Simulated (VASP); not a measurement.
**SiGe: single point with PBE+D3(BJ)**

The system is SiGe, a slab with vacuum.

```
Si Ge
1.0
     3.92065    0.00000    0.00000
    -1.96033    3.39538    0.00000
     0.00000    0.00000   18.67602
Si Ge
2 2
Cartesian
  0.0000 2.2636 5.0880
  3.9207 0.0000 10.3760
  1.9603 1.1318 4.5000
  1.9603 1.1318 9.7880
```

This cell differs from its parent crystal: layers slid over each other.

```
Program                : VASP 6.6.1
Task                   : single point
Functional             : PBE
Dispersion             : D3(BJ)
Potentials or basis    : VASP PAW PBE potentials, release 64 (Si, Ge_d)
Cutoff                 : 410 eV
k mesh                 : 9 × 9 × 1
Occupations            : gaussian, width 0.1 eV
Spin                   : no spin polarisation
Dipole correction      : yes
Further INCAR settings : ALGO = Normal; EDIFF = 1e-06; NBANDS = 26; NELMDL = -8
```

```
Largest force              : 0.071 eV/Å
Band gap on the k mesh     : 0.03 eV
Dispersion energy per atom : -0.200 eV
```

Forces in eV/Å, atoms in the order of the input:
```
Si   0.000  0.000  0.062
Si   0.000  0.000 -0.034
Ge   0.000  0.000  0.043
Ge   0.000  0.000 -0.071
```

Levels at points of the mesh, in eV from the valence-band top:
```
           k point  band 16  band 17  band 18  band 19  band 20  band 21
(0.00, 0.00, 0.00)    -0.79    -0.77    -0.77     1.28     1.29     2.12
```

It took 110 s on 1 thread of Intel Xeon 8481C (shared host), peak memory 0.32 GiB.

Caveat: the cell differs from its parent crystal (layers slid over each other); semilocal functionals underestimate gaps, and a narrow one can read as zero.
